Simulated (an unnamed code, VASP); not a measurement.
**PC in VASP and in the unnamed code**

File INCAR:

```
SYSTEM = PC
PREC = Accurate
ENCUT = 600
EDIFF = 1E-7
ISMEAR = 0
SIGMA = 0.2
LREAL = .False.
LASPH = .True.
NELM = 80
ALGO = Normal
ISIF = 3
LWAVE = .False.
LCHARG = .False.
GGA = PE
IBRION = 2
NSW = 36
EDIFFG = -0.08
```

The input KPOINTS:

```
regular mesh
0
Gamma
  6 6 4
  0 0 0
```

The input POSCAR:

```
PC
1.0
    3.2684859200      0.0000000000      0.0000000000
    0.0000000000      3.2684859200      0.0000000000
    0.0000000000      0.0000000000      5.9297797700
P C
2 2
Direct
    0.0000000000      0.5000000000      0.8515796700
    0.5000000000      0.0000000000      0.1484203300
    0.0000000000      0.5000000000      0.3714335900
    0.5000000000      0.0000000000      0.6285664100
```

Input for the unnamed code:

```yaml
crystal:
  lattice:
    - [3.26848592, 0.0, 0.0]
    - [0.0, 3.26848592, 0.0]
    - [0.0, 0.0, 5.92977977]
  atoms:
    - { symbol: P, position: [0.0, 0.5, 0.85157967] }
    - { symbol: P, position: [0.5, 0.0, 0.14842033] }
    - { symbol: C, position: [0.0, 0.5, 0.37143359] }
    - { symbol: C, position: [0.5, 0.0, 0.62856641] }
basis:
  ecutwfc: 420
kpoints:
  mp_grid: { grid: [6, 6, 4] }
hamiltonian:
  xc: pbe
scf:
  occupations: { method: gaussian, width: 0.2 }
  lower_state_search: "off"
output:
  forces: true
  stress: true
  eigenvalues: true
relax:
  adjacent_minimum: "off"
  f_tol: 0.08
  max_steps: 16
  cell: { stress_tol: 0.8 }
```

Change from the starting cell: species swapped into the HfAu type (P4/nmm, No. 129).

Alike in both runs: task relaxation of cell and atoms; functional PBE; k mesh 6 × 6 × 4; occupations gaussian, width 0.2 eV; no spin polarisation.

|  | VASP | unnamed code |
| --- | --- | --- |
| version | VASP 6.6.1 | unnamed code |
| potentials or method | VASP PAW PBE potentials, release 64 (P, C), cutoff 600 eV | scalar-relativistic, plane waves, PAW |
| valence electrons in the cell | 18 | 18 |

The unnamed code gave:

| Item | Value |
| --- | --- |
| gap on the k mesh at the Fermi level, each at its own relaxed structure (eV) | none |
| relaxed volume (Å³/atom) | 10.96 |
| relaxed length of the cell vector where the two differ most in proportion (Å) | 5.294 |

**Question.** What did VASP give for the same quantities?

**Answer.** gap on the k mesh at the Fermi level, each at its own relaxed structure (eV): none; relaxed volume (Å³/atom): 10.64; relaxed length of the cell vector where the two differ most in proportion (Å): 5.163.

A gap of «none» marks a metal or a gap that the smearing closes.

Noted on VASP's run: the volume moved by over 15 %.

Cost of the runs:

|  | VASP | unnamed code |
| --- | --- | --- |
| wall time | not given | 12 s |
| run on | 1 core | 1 thread |
| processor | AMD EPYC 7R13 | Intel Xeon 6975P-C (Granite Rapids) |
| launch command | `mpirun -np 1 vasp_std > vasp.out` | `dft run input.yaml --threads 1 --pin off --max-ram 2560MiB --backend cpu --events-out ev --progress --plain --runs-dir out` |

Each time is that of a single run on a host shared with other jobs, which can slow it. The unnamed code's time covers its whole relaxation, of 11 steps. The unnamed code was a development build. These times show the scale of the cost.
